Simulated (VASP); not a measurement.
# Ag in VASP: single point with r2SCAN

Aim: the single point of Ag with r2SCAN.

Program: VASP 6.6.1. These are calculated values, not measurements. Logs are shortened: lines on timing, memory, paths and dates and some standing lists are left out, and cuts for length are marked.

### 1 The cell of the first run

The cell holds a slab with vacuum, 4 atoms: a = 2.904 Å, b = 2.904 Å, c = 24.122 Å, α = 90.00°, β = 90.00°, γ = 120.00°.

### 2 Single point, r2SCAN

POSCAR

```
Ag
1.0
    2.9036957661      0.0000000000      0.0000000000
   -1.4518478830      2.5146742983      0.0000000000
    0.0000000000      0.0000000000     24.1217694932
Ag
4
Direct
    0.6666666667      0.3333333333      0.3523787922
    0.3333333333      0.6666666667      0.4507929307
    0.6666666667      0.3333333333      0.5478416793
    0.3333333333      0.6666666667      0.6454510963
```

INCAR.step1

```
PREC = Accurate ; ENCUT = 440
ISMEAR = 0 ; SIGMA = 0.1
LREAL = F ; LASPH = T
NELM = 120 ; LDIPOL = T
IDIPOL = 3 ; DIPOL = 0.5 0.5 0.499
NBANDS = 30 ; GGA = PE
ALGO = Normal ; EDIFF = 1E-5
LWAVE = T ; LCHARG = F
GGA_COMPAT = F ; NELMDL = -8
```

INCAR.step2

```
PREC = Accurate ; ENCUT = 440
EDIFF = 1E-6 ; ISMEAR = 0
SIGMA = 0.1 ; LREAL = F
LASPH = T ; NELM = 120
ALGO = Normal ; ISIF = 2
LWAVE = F ; LCHARG = F
LDIPOL = T ; IDIPOL = 3
DIPOL = 0.5 0.5 0.499 ; METAGGA = R2SCAN
LMIXTAU = T ; NBANDS = 30
ISTART = 1 ; GGA_COMPAT = F
```

KPOINTS

```
regular mesh
0
Gamma
  12 12 1
```

Potentials or basis: VASP PAW PBE potentials, release 64 (Ag).

Launch:

```console
$ cat potpaw_PBE.64/Ag/POTCAR > POTCAR
$ cp INCAR.step1 INCAR
$ mpirun -np 1 vasp_std > vasp.out
$ cp INCAR.step2 INCAR
$ mpirun -np 1 vasp_std > vasp.out
```

OUTCAR:

```text
PREC = Accurate
   ENCUT = 440
   EDIFF = 1E-6
   ISMEAR = 0
   LREAL = F
   LASPH = T
   NELM = 120
   ISIF = 2
   METAGGA = R2SCAN
   ISTART = 1

 ion  position               nearest neighbor table
   1  0.667  0.333  0.352-   2 2.91   2 2.91   2 2.91
   2  0.333  0.667  0.451-   3 2.88   3 2.88   3 2.88   1 2.91   1 2.91   1 2.91
   3  0.667  0.333  0.548-   2 2.88   2 2.88   2 2.88   4 2.89   4 2.89   4 2.89
   4  0.333  0.667  0.645-   3 2.89   3 2.89   3 2.89

  LATTYP: Found a hexagonal cell.
 ALAT       =     2.9036957661
 C/A-ratio  =     8.3072647537

  Lattice vectors:

 A1 = (   2.9036957661,   0.0000000000,   0.0000000000)
 A2 = (  -1.4518478830,   2.5146742983,   0.0000000000)
 A3 = (   0.0000000000,   0.0000000000,  24.1217694932)

Analysis of symmetry for initial positions (statically):
=====================================================================
 Subroutine PRICEL returns:
 Original cell was already a primitive cell.

 Routine SETGRP: Setting up the symmetry group for a
 hexagonal supercell.

 Subroutine GETGRP returns: Found  6 space group operations
 (whereof  6 operations were pure point group operations)
 out of a pool of 24 trial point group operations.

The static configuration has the point symmetry C_3v.

Analysis of symmetry for dynamics (positions and initial velocities):
=====================================================================
 Subroutine PRICEL returns:
 Original cell was already a primitive cell.

 Routine SETGRP: Setting up the symmetry group for a
 hexagonal supercell.

 Subroutine GETGRP returns: Found  6 space group operations
 (whereof  6 operations were pure point group operations)
 out of a pool of 24 trial point group operations.

The dynamic configuration has the point symmetry C_3v.

 Subroutine INISYM returns: Found  6 space group operations
 (whereof  6 operations are pure point group operations),
 and found     1 'primitive' translations

----------------------------------------------------------------------------------------

                                     Primitive cell

  volume of cell :     176.1335

  direct lattice vectors                    reciprocal lattice vectors
     2.903695766  0.000000000  0.000000000     0.344388697  0.198832907  0.000000000
    -1.451847883  2.514674298  0.000000000     0.000000000  0.397665813  0.000000000
     0.000000000  0.000000000 24.121769493     0.000000000  0.000000000  0.041456328

  length of vectors
[... 88 lines left out ...]
   POTIM  = 0.5000    time-step for ionic-motion
   TEBEG  =    0.0;   TEEND  =   0.0 temperature during run
   PSTRESS=    0.0 pullay stress
   NELECT =      44.0000    total number of electrons
   NUPDOWN=      -1.0000    fix difference up-down
   EMIN   =  10.00;   EMAX   =-10.00  energy-range for DOS
   EFERMI =   0.00;   METHOD = LEGACY
   ISMEAR =     0;   SIGMA  =   0.10  broadening in eV -4-tet -1-fermi 0-gaus
   EFERMI_NEDOS =   21; number of points for ismear=-14 and -15
   IALGO  =     38    algorithm
   IMIX   =      4    mixing-type and parameters
     AMIX     =   0.40;   BMIX     =  1.00
     AMIX_MAG =   1.60;   BMIX_MAG =  1.00
  volume/ion in A,a.u.               =      44.03       297.15
  Fermi-wavevector in a.u.,A,eV,Ry     =   1.031047  1.948396 14.463776  1.063058
  Thomas-Fermi vector in A             =   2.165175
   LORBIT       =      0    0 simple, 1 ext, 2 COOP (PROOUT), +10 PAW based schemes
   METAGGA = R2SCAN    functional components
   LHFCALC =     F    Hartree Fock is set to
   AEXX    =    0.0000 exact exchange contribution
   IVDW    =     0    specifies the selected vdW correction
   LEPSILON=     F    determine dielectric tensor
   LRPA    =     F    only Hartree local field effects (RPA)
 non-spin polarized calculation
 Gauss-broadening in eV      SIGMA  =   0.10
  energy-cutoff  :      440.00
  volume of cell :      176.13
 maximum number of plane-waves:      3759
 NGX is ok and might be reduce to    20

 dipolmoment           0.000000      0.000000      0.001163 electrons x Angstroem

 number of electron      44.0000011 magnetization

 dipolmoment           0.000000      0.000000     -0.000312 electrons x Angstroem

 Free energy of the ion-electron system (eV)
  ---------------------------------------------------
  ext. energy  EPLUGINS =         0.00000000
  ---------------------------------------------------
  free energy    TOTEN  =       -84.60146765 eV

  energy without entropy =      -84.59620878  energy(sigma->0) =      -84.59883821

 E-fermi :   0.5547     XC(G=0):  -5.6633

 val. band max:        0.5063480996   @ k =   0.1667   0.0000   0.0000
 cond. band min:       0.8413884455   @ k =   0.5000   0.0000   0.0000
 fundamental gap:      0.3350403459
 Fermi energy:         0.5546990147

 k-point     1 :       0.0000    0.0000    0.0000
  band No.  band energies     occupation
      1      -6.9256      2.00000
      2      -6.0825      2.00000
      3      -5.9083      2.00000
      4      -5.7380      2.00000
      5      -4.5123      2.00000
      6      -4.4827      2.00000
[... 616 lines left out ...]
     29       7.0135      0.00000
     30       8.6967      0.00000

------------------------ aborting loop because EDIFF is reached ----------------------------------------

 vacuum level on the upper side and lower side of the slab       (xc-potential included)         0.003         0.015

  FORCE on cell =-STRESS in cart. coord.  units (eV):
  Direction    XX          YY          ZZ          XY          YZ          ZX
  --------------------------------------------------------------------------------------
  -------------------------------------------------------------------------------------
  Total       -0.9616831     -0.9616831     -0.0805698     -0.0000000      0.0000000      0.0000000
  in kB       -8.7478344     -8.7478344     -0.7328934     -0.0000000      0.0000000      0.0000000
  external PRESSURE =      -6.0761874 kB  Pullay stress =       0.0000000 kB

 VOLUME and BASIS-vectors are now :
 -----------------------------------------------------------------------------
  energy-cutoff  :      440.00
  volume of cell :      176.13
      direct lattice vectors                 reciprocal lattice vectors
     2.903695766  0.000000000  0.000000000     0.344388697  0.198832907  0.000000000
    -1.451847883  2.514674298  0.000000000     0.000000000  0.397665813  0.000000000
     0.000000000  0.000000000 24.121769493     0.000000000  0.000000000  0.041456328

 POSITION                                       TOTAL-FORCE (eV/Angst)
 -----------------------------------------------------------------------------------
      1.45185      0.83822      8.50000         0.000000     -0.000000      0.046346
     -0.00000      1.67645     10.87392         0.000000      0.000000     -0.058909
      1.45185      0.83822     13.21491         0.000000      0.000000      0.006125
     -0.00000      1.67645     15.56942        -0.000000      0.000000      0.006438
 -----------------------------------------------------------------------------------
    total drift:                                0.000001     -0.000001      0.000180

  FREE ENERGIE OF THE ION-ELECTRON SYSTEM (eV)
  ---------------------------------------------------
  free  energy   TOTEN  =       -84.6014676470 eV

  energy  without entropy=      -84.5962087779  energy(sigma->0) =      -84.59883821

 vacuum level on the upper side and lower side of the slab         5.020         5.031
```

OUTCAR.step1:

```text
PREC = Accurate
   ENCUT = 440
   ISMEAR = 0
   LREAL = F
   LASPH = T
   NELM = 120
   GGA = PE
[... 855 lines left out ...]
      1.45185      0.83822     13.21491        -0.000000      0.000000      0.008503
     -0.00000      1.67645     15.56942         0.000000     -0.000000      0.142989
 -----------------------------------------------------------------------------------
    total drift:                                0.000000     -0.000000     -0.008057

  FREE ENERGIE OF THE ION-ELECTRON SYSTEM (eV)
  ---------------------------------------------------
  free  energy   TOTEN  =       -10.1882246366 eV

  energy  without entropy=      -10.1830643296  energy(sigma->0) =      -10.18564448

 vacuum level on the upper side and lower side of the slab         5.024         5.028
```

OSZICAR.step1:

```text
N       E                     dE             d eps       ncg     rms          rms(c)
DAV:   1     0.250160986590E+03    0.25016E+03   -0.18870E+04  1148   0.111E+03
DAV:   2    -0.441859740330E+01   -0.25458E+03   -0.24090E+03  1266   0.261E+02
DAV:   3    -0.109826480604E+02   -0.65641E+01   -0.65075E+01  1302   0.446E+01
DAV:   4    -0.110406961887E+02   -0.58048E-01   -0.58038E-01  1380   0.439E+00
DAV:   5    -0.110417256752E+02   -0.10295E-02   -0.10295E-02  1370   0.552E-01
DAV:   6    -0.110417654924E+02   -0.39817E-04   -0.39817E-04  1404   0.967E-02
DAV:   7    -0.110417667367E+02   -0.12443E-05   -0.12443E-05  1004   0.163E-02
DAV:   8    -0.110417668577E+02   -0.12103E-06   -0.12097E-06   792   0.550E-03    0.912E+00
DAV:   9    -0.102238980708E+02    0.81787E+00   -0.27477E+00  1248   0.127E+01    0.592E+00
DAV:  10    -0.101959343094E+02    0.27964E-01   -0.71476E-02  1206   0.244E+00    0.316E+00
DAV:  11    -0.101888952597E+02    0.70390E-02   -0.12259E-02  1286   0.129E+00    0.172E-01
DAV:  12    -0.101907100546E+02   -0.18148E-02   -0.37036E-02  1316   0.222E+00    0.173E-01
DAV:  13    -0.101882764908E+02    0.24336E-02   -0.22836E-02  1326   0.166E+00    0.442E-02
DAV:  14    -0.101882435579E+02    0.32933E-04   -0.53550E-04  1262   0.214E-01    0.272E-02
DAV:  15    -0.101882331403E+02    0.10418E-04   -0.81887E-05  1266   0.711E-02    0.129E-02
DAV:  16    -0.101882246366E+02    0.85037E-05   -0.83321E-05   964   0.102E-01
   1 F= -.10188225E+02 E0= -.10185644E+02  d E =-.516031E-02
```

It took 8.6 min on 1 thread of Intel Xeon (Emerald Rapids), shared host; peak memory 0.29 GiB.

What came out:

```yaml
Free_energy: -84.6015 eV
Largest_force: 0.059 eV/Å
Band_gap_on_the_k_mesh: zero (bands 22 and 23 overlap by 6.90 eV)
```

Forces in eV/Å, atoms in the order of the input:
```
Ag   0.000  0.000  0.046
Ag   0.000  0.000 -0.059
Ag   0.000  0.000  0.006
Ag   0.000  0.000  0.006
```

Levels at points of the mesh, in eV from the Fermi level:
```tsv
k point	band 19	band 20	band 21	band 22	band 23	band 24	band 25	band 26
(0.00, 0.00, 0.00)	-3.51	-3.51	-3.46	-3.39	-3.39	-0.99	0.33	4.25
(0.50, 0.00, 0.00)	-3.05	-3.04	0.29	0.83	1.46	1.61	4.51	4.60
```

Caveat: the PAW data sets were made with another functional, which shifts forces and pressure a little.

The gap in the log of VASP goes by the Fermi energy; the results here count the filled bands.